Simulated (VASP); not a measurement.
Te2Mo, 9 atoms in the cell. The cell holds a slab with vacuum, 9 atoms: a = 17.882 Å, b = 3.560 Å, c = 9.661 Å, α = 100.62°, β = 100.57°, γ = 84.29°.  This cell differs from its parent crystal: the distance across one plane changed.

```yaml
Program: VASP 6.6.1
Task: single point
Functional: r2SCAN
Potentials_or_basis: VASP PAW PBE potentials, release 64 (Te, Mo_sv)
Cutoff: 520 eV
k_mesh: 2 × 8 × 3
Occupations: gaussian, width 0.05 eV
Spin: no spin polarisation
Dipole_correction: no
Further_INCAR_settings: ALGO = Normal; EDIFF = 1e-07; NBANDS = 49; ISYM = 0
```

Potentials or basis: VASP PAW PBE potentials, release 64 (Te, Mo_sv).

Run with:

```bash
$ cat potpaw_PBE.64/Te/POTCAR potpaw_PBE.64/Mo_sv/POTCAR > POTCAR
$ cp INCAR.step1 INCAR
$ mpirun -np 4 vasp_std > vasp.out
$ cp INCAR.step2 INCAR
$ mpirun -np 4 vasp_std > vasp.out
```

Hardware: 4 MPI ranks on Oxide Virtual Turin-like Processor, on a shared host.

Q: How long does it take, and how much memory?

A: Run time: 30 min on 4 MPI ranks on Oxide Virtual Turin-like Processor (shared host), peak memory 1.1 GiB a rank. Counts: k points 26.
